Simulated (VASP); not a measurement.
# Ca17F31 (a cell with a defect) in VASP: single point with PBE

Aim: the single point of Ca17F31 (a cell with a defect) with PBE.

Program: VASP 6.6.1. These are calculated values, not measurements. Logs are shortened: lines on timing, memory, paths and dates and some standing lists are left out, and cuts for length are marked.

### 1 The cell of the first run

The cell holds a defect, 48 atoms: a = 9.547 Å, b = 9.547 Å, c = 9.547 Å, α = 109.47°, β = 109.47°, γ = 109.47°.

### 2 Single point, PBE

INCAR

```
SYSTEM = Ca17F31
PREC     = Accurate       ! precision mode
ENCUT    = 520            ! plane-wave cutoff, eV
EDIFF    = 1E-6           ! SCF threshold, eV
ISMEAR   = 0              ! smearing method
SIGMA    = 0.01           ! smearing width, eV
LREAL    = Auto         
LASPH    = .True.         ! aspherical terms in the spheres
NELM     = 120            ! most SCF steps
ALGO     = Normal         ! electronic algorithm
ISIF     = 2              ! what is computed and relaxed
LWAVE    = .False.        ! write WAVECAR
LCHARG   = .False.        ! write CHGCAR
GGA      = PE             ! functional
NBANDS   = 224            ! bands
NELECT   = 388.0        
GGA_COMPAT= .False.
```

KPOINTS

```
Automatic mesh
0
Gamma
  2 2 2
  0.5 0.5 0.5
```

POSCAR

```
Ca17F31
1.0
   -5.5117621006      5.5117621006     -5.5117621006
    5.5117621006      5.5117621006      5.5117621006
    5.5117621006     -5.5117621006     -5.5117621006
Ca F
17 31
Direct
    0.5438239615      0.7500000000      0.7500000000
    0.2500000000      0.0438239615      0.7500000000
    0.7579310331      0.7500000000      0.4983928345
   -0.0016071655      0.2579310331      0.7500000000
    0.5016071655      0.0016071655      0.5095381986
    0.7579310331      0.4983928345      0.7500000000
    0.2500000000      0.2579310331      0.4983928345
   -0.0016071655      0.7500000000      0.2579310331
    0.7420689669     -0.0095381986      0.2420689669
   -0.0438239615      0.4561760385      0.4561760385
    0.2500000000      0.7500000000      0.0438239615
    0.4904618014      0.2420689669      0.2420689669
    0.2500000000      0.4983928345      0.2579310331
    0.0095381986      0.0016071655      0.0016071655
    0.7420689669      0.2420689669     -0.0095381986
    0.5016071655      0.5095381986      0.0016071655
    0.2500000000      0.7500000000      0.7500000000
    0.0036867891      0.0175664693      0.7500000000
    0.5175664693      0.7500000000      0.5036867891
    0.7500000000      0.2500000000      0.7500000000
    0.2500000000      0.0175664693      0.5036867891
    0.5175664693      0.5036867891      0.7500000000
   -0.0175664693      0.2361203199      0.4824335307
    0.7500000000      0.7500000000      0.2500000000
    0.4963132109     -0.0036867891      0.2638796801
    0.7361203199      0.4824335307      0.4824335307
    0.0036867891      0.7500000000      0.0175664693
    0.2500000000      0.2500000000      0.2500000000
   -0.0175664693      0.4824335307      0.2361203199
    0.7638796801     -0.0036867891     -0.0036867891
    0.4963132109      0.2638796801     -0.0036867891
    0.2500000000      0.5036867891      0.0175664693
    0.2500000000      0.2789871259      0.7500000000
   -0.0053427844      0.4946572156      0.7500000000
    0.5000000000      0.2500000000      0.5000000000
    0.7789871259      0.7500000000      0.7500000000
    0.2500000000      0.4946572156      0.4946572156
    0.5053427844      0.0053427844      0.7500000000
   -0.0053427844      0.7500000000      0.4946572156
    0.7210128741      0.2210128741      0.2210128741
    0.5000000000      0.5000000000      0.2500000000
    0.7500000000      0.0000000000      0.5000000000
    0.0000000000      0.2500000000      0.0000000000
    0.2500000000      0.7500000000      0.2789871259
    0.0000000000      0.0000000000      0.2500000000
    0.7500000000      0.5000000000      0.0000000000
    0.5053427844      0.7500000000      0.0053427844
    0.2500000000      0.0053427844      0.0053427844
```

Potentials or basis: VASP PAW PBE potentials, release 64 (Ca_sv, F).

Run with:

```console
$ cat potpaw_PBE.64/Ca_sv/POTCAR potpaw_PBE.64/F/POTCAR > POTCAR
$ mpirun -np 1 vasp_std > vasp.out
```

OUTCAR:

```text
SYSTEM = Ca17F31
   PREC = Accurate
   ENCUT = 520
   EDIFF = 1E-6
   ISMEAR = 0
   LREAL = Auto
   LASPH = .True.
   NELM = 120
   ISIF = 2
   GGA = PE
   NELECT = 388.0

 ion  position               nearest neighbor table
   1  0.544  0.750  0.750-  36 2.25  30 2.28  19 2.28  22 2.28  17 2.81
   2  0.250  0.044  0.750-  33 2.25  31 2.28  18 2.28  21 2.28  17 2.81
   3  0.758  0.750  0.498-  39 2.27  19 2.31  36 2.34  24 2.35  41 2.41  42 2.41  18 2.44  26 2.44

   4  0.998  0.258  0.750-  34 2.27  18 2.31  33 2.34  20 2.35  42 2.41  43 2.41  32 2.44  23 2.44
[... 41 lines left out ...]
  35  0.500  0.250  0.500-   5 2.41   6 2.41   7 2.41  12 2.41
  36  0.779  0.750  0.750-   1 2.25   3 2.34   6 2.34  14 2.34
  37  0.250  0.495  0.495-   7 2.27  13 2.27
  38  0.505  0.005  0.750-   5 2.27  15 2.27
  39  0.995  0.750  0.495-   3 2.27   8 2.27
  40  0.721  0.221  0.221-  10 2.25   9 2.34  12 2.34  15 2.34
  41  0.500  0.500  0.250-   3 2.41  12 2.41  13 2.41  16 2.41
  42  0.750  0.000  0.500-   4 2.41   5 2.41   3 2.41   9 2.41
  43  0.000  0.250  0.000-   4 2.41  14 2.41  15 2.41  13 2.41
  44  0.250  0.750  0.279-  11 2.25   8 2.34   5 2.34  13 2.34
  45  0.000  0.000  0.250-   7 2.41  14 2.41   9 2.41   8 2.41
  46  0.750  0.500  0.000-   6 2.41  15 2.41   8 2.41  16 2.41
  47  0.505  0.750  0.005-   9 2.27  16 2.27
  48  0.250  0.005  0.005-  12 2.27  14 2.27

  LATTYP: Found a body centered cubic cell.
 ALAT       =    11.0235242012

  Lattice vectors:

 A1 = (  -5.5117621006,   5.5117621006,  -5.5117621006)
 A2 = (   5.5117621006,   5.5117621006,   5.5117621006)
 A3 = (   5.5117621006,  -5.5117621006,  -5.5117621006)

Analysis of symmetry for initial positions (statically):
=====================================================================
 Subroutine PRICEL returns:
 Original cell was already a primitive cell.

 Routine SETGRP: Setting up the symmetry group for a
 body centered cubic supercell.

 Subroutine GETGRP returns: Found 24 space group operations
 (whereof  2 operations were pure point group operations)
 out of a pool of 48 trial point group operations.

The static configuration has the point symmetry C_1h.
 The point group associated with its full space group is T_d .

Analysis of symmetry for dynamics (positions and initial velocities):
=====================================================================
 Subroutine PRICEL returns:
 Original cell was already a primitive cell.

 Routine SETGRP: Setting up the symmetry group for a
 body centered cubic supercell.

[... 188 lines left out ...]
   EFERMI =   0.00;   METHOD = LEGACY
   ISMEAR =     0;   SIGMA  =   0.01  broadening in eV -4-tet -1-fermi 0-gaus
   EFERMI_NEDOS =   21; number of points for ismear=-14 and -15
   IALGO  =     38    algorithm
   IMIX   =      4    mixing-type and parameters
     AMIX     =   0.40;   BMIX     =  1.00
     AMIX_MAG =   1.60;   BMIX_MAG =  1.00
  volume/ion in A,a.u.               =      13.95        94.16
  Fermi-wavevector in a.u.,A,eV,Ry     =   1.364714  2.578935 25.340089  1.862444
  Thomas-Fermi vector in A             =   2.491006
   LORBIT       =      0    0 simple, 1 ext, 2 COOP (PROOUT), +10 PAW based schemes
   GGA     = PE    functional components
   LHFCALC =     F    Hartree Fock is set to
   AEXX    =    0.0000 exact exchange contribution
   IVDW    =     0    specifies the selected vdW correction
   LEPSILON=     F    determine dielectric tensor
   LRPA    =     F    only Hartree local field effects (RPA)
 non-spin polarized calculation
 Gauss-broadening in eV      SIGMA  =   0.01
  energy-cutoff  :      520.00
  volume of cell :      669.78
 maximum number of plane-waves:     18000
 NGX is ok and might be reduce to    70
   NGX = 35   NGY = 35   NGZ = 35

 number of electron     388.0000116 magnetization

 Free energy of the ion-electron system (eV)
  ---------------------------------------------------
  ext. energy  EPLUGINS =         0.00000000
  ---------------------------------------------------
  free energy    TOTEN  =      -256.92698955 eV

  energy without entropy =     -256.91550445  energy(sigma->0) =     -256.92124700

 E-fermi :   6.4557     XC(G=0):  -9.6982

 val. band max:        6.4524179494   @ k =  -0.2500   0.2500   0.2500
 cond. band min:       6.4589523558   @ k =  -0.2500   0.2500   0.2500
 fundamental gap:      0.0065344064
 Fermi energy:         6.4557476964

 k-point     1 :       0.2500    0.2500    0.2500
  band No.  band energies     occupation
      1     -37.0392      2.00000
      2     -37.0392      2.00000
      3     -37.0392      2.00000
      4     -37.0305      2.00000
      5     -37.0226      2.00000
      6     -37.0226      2.00000
[... 198 lines left out ...]
    205       7.3667      0.00000
    206       7.4281      0.00000

 k-point     2 :      -0.2500    0.2500    0.2500
  band No.  band energies     occupation
      1     -37.0455      2.00000
      2     -37.0344      2.00000
      3     -37.0313      2.00000
      4     -37.0293      2.00000
      5     -37.0293      2.00000
      6     -37.0244      2.00000
[... 198 lines left out ...]
    205       7.4665      0.00000
    206       7.5499      0.00000
 [bands above 206 left out]

------------------------ aborting loop because EDIFF is reached ----------------------------------------

  FORCE on cell =-STRESS in cart. coord.  units (eV):
  Direction    XX          YY          ZZ          XY          YZ          ZX
  --------------------------------------------------------------------------------------
  -------------------------------------------------------------------------------------
  Total       27.6971984     27.6971984     27.6971984      0.0000000     -0.0000000      0.0000000
  in kB       66.2544481     66.2544481     66.2544481      0.0000000     -0.0000000      0.0000000
  external PRESSURE =      66.2544481 kB  Pullay stress =       0.0000000 kB

 VOLUME and BASIS-vectors are now :
 -----------------------------------------------------------------------------
  energy-cutoff  :      520.00
  volume of cell :      669.78
      direct lattice vectors                 reciprocal lattice vectors
    -5.511762101  5.511762101 -5.511762101     0.000000000  0.090715091 -0.090715091
     5.511762101  5.511762101  5.511762101     0.090715091  0.090715091  0.000000000
     5.511762101 -5.511762101 -5.511762101     0.090715091  0.000000000 -0.090715091

 POSITION                                       TOTAL-FORCE (eV/Angst)
 -----------------------------------------------------------------------------------
      5.27021      2.99743     -2.99743         0.026299     -0.026299      0.026299
      2.99743     -2.51433     -5.27021        -0.026299     -0.026299     -0.026299
      2.70331      5.56433     -2.79074         0.021818     -0.021818     -0.002205
      0.05257      2.79074     -8.21507        -0.021818      0.002205     -0.021818
      0.05257     -0.03486     -5.56433        -0.021818     -0.002205      0.021818
      2.70331      2.79074     -5.56433         0.021818      0.002205      0.021818
[... 40 lines left out ...]
      1.37794      6.88970      1.31904        -0.000000      0.000000      0.015946
     -1.31904      1.37794     -1.37794        -0.015946      0.000000     -0.000000
 -----------------------------------------------------------------------------------
    total drift:                               -0.000005     -0.000006      0.000005

  FREE ENERGIE OF THE ION-ELECTRON SYSTEM (eV)
  ---------------------------------------------------
  free  energy   TOTEN  =      -256.9269895546 eV

  energy  without entropy=     -256.9155044497  energy(sigma->0) =     -256.92124700
```

Run time: 17 min. Hardware: 1 thread of AMD EPYC 7R43 (Zen 3), shared host; peak memory 0.78 GiB.

What came out:

```yaml
Free_energy: -256.9270 eV
Largest_force: 0.046 eV/Å
```

Forces in eV/Å, atoms in the order of the input:
```
Ca   0.026 -0.026  0.026
Ca  -0.026 -0.026 -0.026
Ca   0.022 -0.022 -0.002
Ca  -0.022  0.002 -0.022
Ca  -0.022 -0.002  0.022
Ca   0.022  0.002  0.022
Ca   0.002 -0.022 -0.022
Ca  -0.022  0.022 -0.002
Ca   0.022  0.022  0.002
Ca   0.026  0.026 -0.026
Ca  -0.026  0.026  0.026
Ca  -0.002  0.022 -0.022
Ca   0.002  0.022  0.022
Ca  -0.002 -0.022  0.022
Ca   0.022 -0.002 -0.022
Ca  -0.022 -0.022  0.002
Ca   0.000  0.000  0.000
F   -0.002 -0.019 -0.002
F    0.002 -0.002  0.019
F    0.000  0.000  0.000
F   -0.019 -0.002 -0.002
F    0.002 -0.019  0.002
F    0.002  0.002 -0.019
F    0.000  0.000  0.000
F   -0.002  0.019  0.002
F    0.019  0.002 -0.002
F   -0.002  0.002  0.019
F    0.000  0.000  0.000
F    0.002  0.019 -0.002
F    0.019 -0.002  0.002
F   -0.002 -0.002 -0.019
F   -0.019  0.002  0.002
F    0.011  0.011  0.011
F    0.000  0.016  0.000
F    0.000  0.000  0.000
F   -0.011  0.011 -0.011
F    0.016  0.000  0.000
F    0.000 -0.016  0.000
F    0.000  0.000 -0.016
F   -0.011 -0.011  0.011
F    0.000  0.000  0.000
F    0.000  0.000  0.000
F    0.000  0.000  0.000
F    0.011 -0.011 -0.011
F    0.000  0.000  0.000
F    0.000  0.000  0.000
F    0.000  0.000  0.016
F   -0.016  0.000  0.000
```

Caveat: the k points lie up to 0.40 Å⁻¹ apart; the cell carries a net charge on a neutralising background, which shifts energy and pressure; the cell is charged against a uniform background, so pressure and absolute levels hang on convention.
